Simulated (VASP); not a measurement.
Here is a VASP 6.6.1 calculation.

File INCAR:

```
SYSTEM = Ti6GeN8
  PREC = Accurate
  ENCUT = 520
  EDIFF = 1E-6
  ISMEAR = 1
  SIGMA = 0.1
  LREAL = .FALSE.
  LASPH = .TRUE.
  NELM = 120
  ALGO = Normal
  ISIF = 2
  LWAVE = .FALSE.
  LCHARG = .TRUE.
  LELF = .TRUE.
  LVHAR = .TRUE.
  NBANDS = 76
  GGA_COMPAT = .FALSE.
```

KPOINTS

```
Automatic mesh
0
G
  4 4 4
  0 0 0
```

File POSCAR:

```
Ti6GeN8
1.0
    0.0000000000      4.2465873500      4.2465873500
    4.2465873500      0.0000000000      4.2465873500
    4.2465873500      4.2465873500      0.0000000000
Ti N Ge
6 8 1
Direct
   -0.0061311200      0.0063662400     -0.0000443800
   -0.0060146800      0.5063482700     -0.0000730900
   -0.0062154600      0.5063362100      0.5000683800
    0.4938919700      0.0063749900     -0.0002392700
    0.4938575300      0.0063153000      0.4997442100
    0.4938959600      0.5063421000     -0.0001173900
    0.2499903000      0.2624366800      0.2437387300
    0.2443272900      0.2568162900      0.7494453100
    0.2557625600      0.7445722900      0.2437009900
    0.2556235200      0.7444644000      0.7561247900
    0.7319915000      0.2681109500      0.2437798300
    0.7321008600      0.2682329000      0.7559996900
    0.7434445100      0.7559256200      0.2503277300
    0.7377790300      0.7502493800      0.7559433700
   -0.5060990300      0.5063083000      0.4997666800
```

Potentials or basis: VASP PAW LDA potentials, release 64 (Ti_sv, N, Ge_d).

Run with:

```console
$ cat potpaw_LDA.64/Ti_sv/POTCAR potpaw_LDA.64/N/POTCAR potpaw_LDA.64/Ge_d/POTCAR > POTCAR
$ mpirun -np 1 vasp_std > vasp.out
```

What does it give for the pressure?

-14.7 GPa.

Estimate the band gap on the k mesh.

zero (bands 63 and 64 overlap by 1.16 eV).

Predict the largest force.

0.256 eV/Å.

Stress tensor (GPa, compression positive):
```
-15.76   1.90   0.00
  1.90 -15.76   0.00
  0.00   0.00 -12.48
```

The LDA single point behind this (15 atoms in its input) took 13 min of wall time on one MPI rank of virtual AMD Turin. The host was shared with other jobs.
